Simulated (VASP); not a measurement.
Runs of VASP 6.6.1 on HgTe. The structure is that of space group P3_121 (No. 152), or close to it. The cells are those of the table. 

| cell | gap on the mesh (eV) | pressure (GPa) | largest force (eV/Å) |
| --- | --- | --- | --- |
| a = 4.423, b = 4.423, c = 10.278 Å, angles 90.0, 90.0, 120.0°, 6 atoms | 0.28 | 1.4 | 0.13 |
| a = 4.513, b = 4.513, c = 10.156 Å, angles 90.0, 90.0, 120.0°, 6 atoms | 0.34 | 0.2 | 0.03 |
| a = 4.648, b = 4.648, c = 9.884 Å, angles 90.0, 90.0, 120.0°, 6 atoms | (a) | -0.5 | 0.03 |
| a = 4.558, b = 4.558, c = 10.063 Å, angles 90.0, 90.0, 120.0°, 6 atoms | 0.31 | -0.1 | 0.03 |
| a = 4.603, b = 4.603, c = 9.973 Å, angles 90.0, 90.0, 120.0°, 6 atoms | 0.30 | -0.3 | 0.03 |
| a = 4.468, b = 4.468, c = 10.248 Å, angles 90.0, 90.0, 120.0°, 6 atoms | 0.35 | 0.5 | 0.03 |
| a = 4.378, b = 4.378, c = 10.436 Å, angles 90.0, 90.0, 120.0°, 6 atoms | 0.12 | (b) | 0.03 |

Alike in all rows: task single point; level PBEsol; potentials or basis VASP PAW PBE potentials, release 64 (Hg, Te); no spin polarisation; k mesh 12 × 12 × 4; cutoff (eV) 520; smearing gaussian 0.02 eV.

Problem. Fill in the values left out.

Solution. (a) 0.29; (b) 1.1.

Caveats: the PAW data sets were made with another functional, which shifts forces and pressure a little; spin-orbit coupling is left out, which moves the levels of the heavy elements.

A k mesh can miss the band edges, and the runs leave out spin-orbit coupling on Hg, Te.

Run times: 7 timed runs behind this (PBEsol single point; inputs of 6 atoms) took 3.4 to 16 min of wall time each (median 9.3 min), on one MPI rank of various AMD EPYC and Intel Xeon processors. Launch command: `mpirun -np 1 vasp_std > vasp.out`. The hosts were shared with other jobs.
